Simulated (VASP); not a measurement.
Input of a VASP 6.6.1 run:

File INCAR:

```
ALGO     = Normal         # electronic algorithm
EDIFF    = 1E-6           # SCF threshold, eV
ENCUT    = 600            # plane-wave cutoff, eV
GGA      = PE             # functional
GGA_COMPAT= False        
ISIF     = 2              # what is computed and relaxed
ISMEAR   = 0              # smearing method
LASPH    = True           # aspherical terms in the spheres
LCHARG   = True           # write CHGCAR
LELF     = True           # ELF
LREAL    = False          # projectors in reciprocal space
LVHAR    = True         
LWAVE    = False          # write WAVECAR
NBANDS   = 21             # bands
NELM     = 120            # most SCF steps
PREC     = Accurate       # precision mode
SIGMA    = 0.01           # smearing width, eV
```

KPOINTS

```
k-points
0
Gamma
  4 4 4
```

Contents of POSCAR:

```
AlGaN2
1.0
    1.5677238935      0.9051258119      5.1201613484
   -1.5677238935      0.9051258119      5.1201613484
    0.0000000000     -1.8102516238      5.1201613484
Al Ga N
1 1 2
Direct
    1.0002576467      0.0002576467      0.0002576467
    0.4997971947      0.4997971947      0.4997971947
    0.3723428200      0.3723428200      0.3723428200
    0.8776023386      0.8776023386      0.8776023386
```

Potentials or basis: VASP PAW PBE potentials, release 64 (Al, Ga_d, N).

Run with:

```sh
$ cat potpaw_PBE.64/Al/POTCAR potpaw_PBE.64/Ga_d/POTCAR potpaw_PBE.64/N/POTCAR > POTCAR
$ mpirun -np 1 vasp_std > vasp.out
```

Q: Predict the largest force.

A: 0.113 eV/Å.

Q: Predict the band gap on the k mesh.

A: 2.71 eV.

Q: Predict the pressure.

A: 5.2 GPa.

Stress tensor (GPa, compression positive):
```
5.33 0.00 0.00
0.00 5.33 0.00
0.00 0.00 4.85
```

Caveat: the k points lie up to 0.59 Å⁻¹ apart.

Cost: the PBE single point behind this (4 atoms in its input) took 74 s of wall time on one MPI rank of Intel Xeon (Emerald Rapids). The host was shared with other jobs, which can slow a run.
